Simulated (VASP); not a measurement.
Set up this calculation in VASP 6.6.1, as the native input.

```yaml
Task: single point
Functional: PBEsol
Potentials_or_basis: VASP PAW PBE potentials, release 64 (Fe)
Cutoff: 520 eV
k_mesh: 11 × 11 × 1
Occupations: fermi-dirac, width 0.08 eV
Spin: collinear spin, ferromagnetic start
Starting_moments: "[2.5, 2.5, 2.5] μB"
Dipole_correction: yes
Further_INCAR_settings: ALGO = Normal; EDIFF = 1e-06; NBANDS = 23
```

The structure of Fe lies in POSCAR:

```
Fe
1.0
    3.9430112925      0.0000000000      0.0000000000
   -1.9715056462      3.4147479467      0.0000000000
    0.0000000000      0.0000000000     17.6097000000
Fe
3
Direct
    0.1666666667      0.3333333333      0.4762801342
    0.5000000000      1.0000000000      0.4999999950
    0.8333333333      0.6666666667      0.5237198708
```

The input as run:

INCAR

```
ALGO     = Normal         # electronic algorithm
DIPOL    = 0.5 0.5 0.500
EDIFF    = 1E-6           # SCF threshold, eV
ENCUT    = 520            # plane-wave cutoff, eV
GGA      = PS             # functional
IDIPOL   = 3            
ISIF     = 2              # what is computed and relaxed
ISMEAR   = -1             # smearing method
ISPIN    = 2              # spin polarisation
LASPH    = T              # aspherical terms in the spheres
LCHARG   = F              # write CHGCAR
LDIPOL   = T            
LMAXMIX  = 4              # l up to which the mixer works
LORBIT   = 11             # projections on sites
LREAL    = F              # projectors in reciprocal space
LWAVE    = F              # write WAVECAR
MAGMOM   = 2.5 2.5 2.5    # initial moments
NBANDS   = 23             # bands
NELM     = 150            # most SCF steps
PREC     = Accurate       # precision mode
SIGMA    = 0.08           # smearing width, eV
```

KPOINTS

```
k-points
0
Gamma
  11 11 1
```

Potentials or basis: VASP PAW PBE potentials, release 64 (Fe).

The run is started by

```bash
$ cat potpaw_PBE.64/Fe/POTCAR > POTCAR
$ mpirun -np 1 vasp_std > vasp.out
```

It gave:

```
Largest force                                         : 0.029 eV/Å
Net moment                                            : 7.28 μB per cell
Site moments                                          : Fe +2.48, +2.11 (each value once) μB
Valence electrons inside the program's atomic spheres : Fe 7.17, 7.31 (each value once)
```

Caveat: the PAW data sets were made with another functional, which shifts forces and pressure a little.

Wall time 4.9 min on 1 thread of AMD EPYC 7R13 Processor (Zen 3) (shared host), peak memory 0.44 GiB.
